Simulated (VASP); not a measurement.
Input of a VASP 6.6.1 run:

File INCAR:

```
  PREC = Accurate
  ENCUT = 500
  EDIFF = 1E-6
  ISMEAR = -1
  SIGMA = 0.05
  LREAL = False
  LASPH = True
  NELM = 120
  ALGO = Normal
  ISIF = 2
  LWAVE = False
  LCHARG = False
  GGA = PE
  NBANDS = 14
  GGA_COMPAT = False
```

The input KPOINTS:

```
Automatic mesh
0
Gamma
  17 17 17
```

Contents of POSCAR:

```
Rh
1.0
    0.0000000000      1.9150778652      1.9150778652
    1.9150778652      0.0000000000      1.9150778652
    1.9150778652      1.9150778652      0.0000000000
Rh
1
Direct
    0.0000000000      0.0000000000      0.0000000000
```

Potentials or basis: VASP PAW PBE potentials, release 64 (Rh_pv).

The run is started by

```bash
$ cat potpaw_PBE.64/Rh_pv/POTCAR > POTCAR
$ mpirun -np 1 vasp_std > vasp.out
```

Q: What does it give for the band gap on the k mesh?

A: Zero (an odd number of electrons rules out a gap without spin polarisation).

Q: Estimate the pressure.

A: 0.0 GPa.

Timing: the PBE single point behind this needed 18 s on one MPI rank of Intel Xeon 8481C. The host was shared, so the time is rough.
